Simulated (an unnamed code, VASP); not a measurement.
Two plane-wave programs on InSbH2

INCAR

```
PREC     = Accurate       # precision mode
ENCUT    = 400            # plane-wave cutoff, eV
EDIFF    = 1E-6           # SCF threshold, eV
ISMEAR   = 0              # smearing method
SIGMA    = 0.05           # smearing width, eV
LREAL    = False          # projectors in reciprocal space
LASPH    = True           # aspherical terms in the spheres
NELM     = 120            # most SCF steps
ALGO     = Normal         # electronic algorithm
ISIF     = 2              # what is computed and relaxed
LWAVE    = False          # write WAVECAR
LCHARG   = False          # write CHGCAR
LDIPOL   = True         
IDIPOL   = 3            
DIPOL    = 0.5 0.5 0.299
GGA      = PE             # functional
IVDW     = 12             # dispersion correction
NBANDS   = 18             # bands
GGA_COMPAT= False        
NELMDL   = -8
```

KPOINTS

```
Automatic mesh
0
Gamma
  6 6 1
```

Contents of POSCAR:

```
InSbH2
1.0
    4.6453219063      0.0000000000      0.0000000000
   -2.3226609532      4.0229667796      0.0000000000
    0.0000000000      0.0000000000     18.7745581424
In Sb H
1 1 2
Direct
    0.3333333333      0.6666666667      0.2543100139
    0.6666666667      0.3333333333      0.2130542817
    0.1858081463      0.5929044771      0.3635003333
   -0.1858081463      0.4070955229      0.3635003333
```

Input for the unnamed code:

```yaml
crystal:
  lattice:
    - [4.6453219063, 0.0, 0.0]
    - [-2.3226609532, 4.0229667796, 0.0]
    - [0.0, 0.0, 18.7745581424]
  atoms:
    - { symbol: In, position: [0.3333333333, 0.6666666667, 0.2543100139] }
    - { symbol: Sb, position: [0.6666666667, 0.3333333333, 0.2130542817] }
    - { symbol: H, position: [0.1858081463, 0.5929044771, 0.3635003333] }
    - { symbol: H, position: [-0.1858081463, 0.4070955229, 0.3635003333] }
basis:
  ecutwfc: 420
kpoints:
  mp_grid: { grid: [6, 6, 1] }
hamiltonian:
  xc: pbe
  pseudopotentials: { kind: paw, paw: { folder: soft_1 } }
  dispersion: d3bj
scf:
  occupations: { method: gaussian, width: 0.05 }
output:
  forces: true
  eigenvalues: true
efield:
  axis: 3
  dipole_correction: true
  ramp_width: 0.04
```

Alike in both runs: task single point; functional PBE; dispersion D3(BJ); k mesh 6 × 6 × 1; occupations gaussian, width 0.05 eV; no spin polarisation.

|  | VASP | unnamed code |
| --- | --- | --- |
| version | VASP 6.6.1 | unnamed code |
| potentials or method | VASP PAW PBE potentials, release 64 (In_d, Sb, H), cutoff 400 eV | scalar-relativistic, plane waves, PAW |
| valence electrons in the cell | 20 | 30 |

|  | VASP | unnamed code | unnamed code less VASP |
| --- | --- | --- | --- |
| gap on the k mesh at the Fermi level (eV) | 0.29 | 0.30 | +0.010 |
| least direct gap on the mesh (eV) | 0.29 | 0.30 | +0.010 |
| rms of the force components (eV/Å) | 0.956 | 0.961 | +0.0051 |

Atom by atom the forces differ by 0.006 eV/Å (rms over components). VASP's potentials hold 20 valence electrons a cell and the unnamed code's 30, so a difference there can come from the potentials and not from the codes. The unnamed code's warnings: structure snapped to symmetry.

Neither program's run includes spin-orbit coupling.

How long it took:

- unnamed code: 7.5 s of wall time on 1 thread of an Intel Xeon Platinum 8488C (Sapphire Rapids), started by `dft run input.yaml --threads 1 --pin off --max-ram 3072MiB --backend cpu --events-out ev --progress --plain --runs-dir out`.

Each time is that of a single run on a shared host, so it is rough. A run may also have computed things that aren't shown. The unnamed code was a development build. These times show the scale of the cost.
